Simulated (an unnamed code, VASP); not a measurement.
# Fe in VASP and in the unnamed code

```
Fe
1.0
     2.27980    0.00000    0.00000
     0.00000    2.27980    0.00000
     0.00000    0.00000    2.27980
Fe
1
Direct
  0.00000 0.00000 0.00000
```

Alike in both runs: functional LDA; k mesh 13 × 13 × 13; occupations fermi-dirac, width 0.05 eV; collinear spin.

The unnamed code relaxed the structure, and its values are those at the end. VASP's run is a single point on that final structure, the one shown.

```csv
,VASP,unnamed code
version,VASP 6.6.1,unnamed code
potentials or method,"VASP PAW LDA potentials, release 64 (Fe), cutoff 520 eV","plane waves (420 eV) with PAW, scalar-relativistic"
valence electrons in the cell,8,16
```

```csv
,VASP,unnamed code,unnamed code less VASP
pressure (GPa),-4.1,0.0,+4.12
net moment per atom (μB),1.86,2.07,+0.204
size of the moment on the site where the two differ most (μB),1.84,2.01,+0.174
```

The net moments are unlike, so the other rows may belong to different states. LDA's correlation is that of Perdew and Zunger in VASP and of Perdew and Wang (1992) in the unnamed code. Site moments also hang on the region over which each program counts them. VASP's potentials hold 8 valence electrons a cell and the unnamed code's 16, so a difference there can come from the potentials and not from the codes.

Cost of the runs:

- unnamed code: 8.8 s of wall time on 2 threads of an Arm Neoverse V2.

Each time is that of a single run on a shared host, so it is rough. The unnamed code's time covers its whole relaxation, of 8 steps. The unnamed code was a development build. These times show the scale of the cost.
